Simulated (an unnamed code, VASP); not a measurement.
# One calculation of Tl, two programs

```
Tl
1.0
     5.70378    0.00000    0.00000
    -2.85189    4.93962    0.00000
     0.00000    0.00000    3.38803
Tl
3
Cartesian
  0.0000 0.0000 0.0000
  0.0000 3.2931 1.6940
  2.8519 1.6465 1.6940
```

Alike in both runs: functional PBE; k mesh 9 × 9 × 14; occupations gaussian, width 0.1 eV; no spin polarisation.

The unnamed code relaxed the structure, and its values are those at the end. VASP's run is a single point on that final structure, the one shown.

|  | VASP | unnamed code |
| --- | --- | --- |
| version | VASP 6.6.1 | unnamed code |
| potentials or method | VASP PAW PBE potentials, release 64 (Tl_d) | scalar-relativistic, plane waves, PAW |
| plane-wave cutoff (eV) | 520 | 420 |
| valence electrons in the cell | 39 | 39 |

VASP gave:

```
gap on the k mesh at the Fermi level (eV) : none
pressure (GPa)                            : -0.1
```

Question: Which values does the unnamed code return?

Answer: gap on the k mesh at the Fermi level (eV): none; pressure (GPa): 0.0.

A gap of «none» marks a metal or a gap that the smearing closes.

Neither program's run includes spin-orbit coupling.
